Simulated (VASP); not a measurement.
Tl2Sb2Pt: single point with r2SCAN+rVV10

Crystal: Tl2Sb2Pt.

```
Tl Sb Pt
1.0
    -2.08957    3.32829    5.00589
     2.08957   -3.32829    5.00589
     2.08957    3.32829   -5.00589
Tl Sb Pt
2 2 1
Direct
  0.28894 0.78894 0.50000
  0.71106 0.21106 0.50000
  0.75600 0.50000 0.25600
  0.24400 0.50000 0.74400
  0.00000 0.00000 0.00000
```

```yaml
Program: VASP 6.6.1
Task: single point
Functional: r2SCAN
Dispersion: rVV10
Potentials_or_basis: VASP PAW PBE potentials, release 64 (Tl_d, Sb, Pt)
Cutoff: 520 eV
k_mesh: 6 × 6 × 6
Occupations: fermi-dirac, width 0.03 eV
Spin: no spin polarisation
Dipole_correction: no
Further_INCAR_settings: ALGO = Normal; EDIFF = 1e-06; NBANDS = 31
```

```
Pressure               : 0.3 GPa
Largest force          : 0.019 eV/Å
Band gap on the k mesh : zero (bands 23 and 24 overlap by 1.78 eV)
```

Forces on the atoms (eV/Å):
```
Tl   0.000  0.000  0.006
Tl   0.000  0.000 -0.006
Sb   0.000 -0.019  0.000
Sb   0.000  0.019  0.000
Pt   0.000  0.000  0.000
```

Levels at points of the mesh, in eV from the Fermi level:
```tsv
k point	band 19	band 20	band 21	band 22	band 23	band 24	band 25	band 26	band 27	band 28
(0.00, 0.00, 0.00)	-2.68	-2.33	-1.66	-0.91	-0.77	2.62	2.77	3.47	3.93	4.27
(0.50, 0.00, 0.00)	-2.24	-1.98	-0.80	-0.49	0.30	0.78	1.89	2.97	3.08	3.80
(0.00, 0.50, 0.00)	-2.54	-2.53	-2.35	-2.04	-0.96	-0.36	1.41	2.15	2.47	3.67
(0.50, 0.50, 0.00)	-2.64	-2.32	-2.23	-1.77	-0.58	0.58	1.79	1.87	2.12	3.61
(0.50, 0.50, 0.50)	-2.41	-1.43	-1.31	0.85	1.11	1.22	2.76	3.32	3.65	4.00
```

Wall time 11 min on 1 thread of Intel Xeon 8481C (shared host), peak memory 0.88 GiB.

Caveat: the PAW data sets were made with another functional, which shifts forces and pressure a little; spin-orbit coupling is left out, which moves the levels of the heavy elements.
